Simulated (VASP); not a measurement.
Wanted: the native input for a VASP 6.6.1 run.

| Item | Value |
| --- | --- |
| Task | single point |
| Functional | r2SCAN |
| Potentials or basis | VASP PAW PBE potentials, release 64 (Sn_d) |
| Cutoff | 550 eV |
| k mesh | 6 × 6 × 6 |
| Occupations | fermi-dirac, width 0.02 eV |
| Spin | no spin polarisation |
| Dipole correction | no |
| Further INCAR settings | ALGO = Normal; EDIFF = 1e-06; NBANDS = 21 |

Sn:

```
Sn
1.0
     0.00000    3.28446    3.28446
     3.08936    0.00000    3.28446
     3.08936    3.28446    0.00000
Sn
2
Direct
  0.00000 0.00000 0.00000
  0.25000 0.25000 0.25000
```

This cell differs from its parent crystal: uniaxial x strain -5.9%.

These files were run (other wordings do the same):

POSCAR

```
Sn
1.0
    0.0000000000      3.2844597792      3.2844597792
    3.0893628683      0.0000000000      3.2844597792
    3.0893628683      3.2844597792      0.0000000000
Sn
2
Direct
    0.0000000000      0.0000000000      0.0000000000
    0.2500000000      0.2500000000      0.2500000000
```

INCAR.step1

```
SYSTEM = Sn
PREC = Accurate ; ENCUT = 550
ISMEAR = -1 ; SIGMA = 0.02
LREAL = .False. ; LASPH = .True.
NELM = 120 ; NBANDS = 21
GGA = PE ; ALGO = Normal
EDIFF = 1E-5 ; LWAVE = .True.
LCHARG = .False. ; GGA_COMPAT = .False.
```

INCAR.step2

```
SYSTEM = Sn
PREC = Accurate ; ENCUT = 550
EDIFF = 1E-6 ; ISMEAR = -1
SIGMA = 0.02 ; LREAL = .False.
LASPH = .True. ; NELM = 120
ALGO = Normal ; ISIF = 2
LWAVE = .False. ; LCHARG = .True.
METAGGA = R2SCAN ; LMIXTAU = .True.
LELF = .True. ; LVHAR = .True.
NBANDS = 21 ; ISTART = 1
GGA_COMPAT = .False.
```

KPOINTS

```
Automatic mesh
0
Gamma
  6 6 6
  0 0 0
```

Potentials or basis: VASP PAW PBE potentials, release 64 (Sn_d).

Run with:

```bash
$ cat potpaw_PBE.64/Sn_d/POTCAR > POTCAR
$ cp INCAR.step1 INCAR
$ mpirun -np 1 vasp_std > vasp.out
$ cp INCAR.step2 INCAR
$ mpirun -np 1 vasp_std > vasp.out
```

Results of the run:

```
Pressure : 3.0 GPa
```

Caveat: the cell differs from its parent crystal (uniaxial x strain -5.9%); the PAW data sets were made with another functional, which shifts forces and pressure a little.

Run time: 2.7 min on 1 thread of Intel(R) Xeon(R) Processor (Emerald Rapids), with other jobs on the host, peak memory 0.23 GiB.
